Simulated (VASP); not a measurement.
# RaH2: single point with PBEsol

The system is RaH2.

```xyz
3
Lattice="0.0000 3.3210 3.3210 3.3210 0.0000 3.3210 3.3210 3.3210 0.0000" Properties=species:S:1:pos:R:3 pbc="T T T"
Ra    0.0000    0.0000    0.0000
H     1.6605    1.6605    1.6605
H     4.9815    4.9815    4.9815
```

```yaml
Program: VASP 6.6.1
Task: single point
Functional: PBEsol
Potentials_or_basis: VASP PAW PBE potentials, release 64 (Ra_sv, H)
Cutoff: 520 eV
k_mesh: 8 × 8 × 8
Occupations: gaussian, width 0.05 eV
Spin: no spin polarisation
```

The pressure is -2.0 GPa and the band gap on the k mesh is 1.40 eV (least direct gap 1.78 eV).

Levels at points of the mesh, in eV from the valence-band top:
| k point | band 3 | band 4 | band 5 | band 6 | band 7 | band 8 | band 9 | band 10 |
| --- | --- | --- | --- | --- | --- | --- | --- | --- |
| (0.00, 0.00, 0.00) | -10.12 | -10.12 | -3.35 | 0.00 | 3.80 | 3.80 | 3.80 | 5.93 |
| (0.50, 0.00, 0.00) | -10.19 | -10.19 | -2.12 | -0.34 | 3.83 | 3.83 | 4.79 | 6.55 |
| (0.50, 0.50, 0.00) | -10.31 | -10.31 | -1.57 | -0.38 | 1.40 | 6.50 | 6.50 | 7.40 |

It took 45 s on 1 thread of Intel(R) Xeon(R) Platinum 8488C (Sapphire Rapids) (shared host), peak memory 0.23 GiB.

Caveat: the PAW data sets were made with another functional, which shifts forces and pressure a little; spin-orbit coupling is left out, which moves the levels of the heavy elements. A k mesh can miss the band edges.
